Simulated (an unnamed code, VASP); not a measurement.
## Two plane-wave programs on MoS2

```
CELL_PARAMETERS angstrom
3.15530 0.00000 0.00000
-1.57765 2.73257 0.00000
0.00000 0.00000 24.52000
ATOMIC_POSITIONS crystal
S 0.66667 0.33333 0.31365
S 0.66667 0.33333 0.44005
Mo 0.33333 0.66667 0.37692
```

Alike in both runs: task single point; functional PBEsol; dispersion D4; k mesh 12 × 12 × 1; occupations gaussian, width 0.04 eV; no spin polarisation.

|  | VASP | unnamed code |
| --- | --- | --- |
| version | VASP 6.6.1 | unnamed code |
| potentials or method | VASP PAW PBE potentials, release 64 (S, Mo_sv), cutoff 400 eV | scalar-relativistic, plane waves, PAW |
| valence electrons in the cell | 26 | 26 |

The unnamed code gave:

```
gap on the k mesh at the Fermi level (eV) : 1.73
least direct gap on the mesh (eV)         : 1.74
rms of the force components (eV/Å)        : 0.026
```

Problem. Which values does VASP return?

Solution. gap on the k mesh at the Fermi level (eV): 1.75; least direct gap on the mesh (eV): 1.75; rms of the force components (eV/Å): 0.026.

VASP's potentials were made for PBE, not for PBEsol, and the unnamed code warns of the same on its side.

How long it took:

|  | VASP | unnamed code |
| --- | --- | --- |
| wall time | not given | 6.1 s |
| run on | 1 core | 2 threads |
| processor | AMD EPYC 7R43 (Zen 3) | Intel Xeon Platinum 8259CL (Skylake/Cascade Lake) |
| launch command | `mpirun -np 1 vasp_std > vasp.out` | `dft run input.yaml --threads 2 --pin off --max-ram 5120MiB --backend cpu --events-out ev --progress --plain --runs-dir out` |

Each run was timed once on a host shared with other jobs, which can slow it. A time includes anything else that the run computed. The unnamed code was a development build.
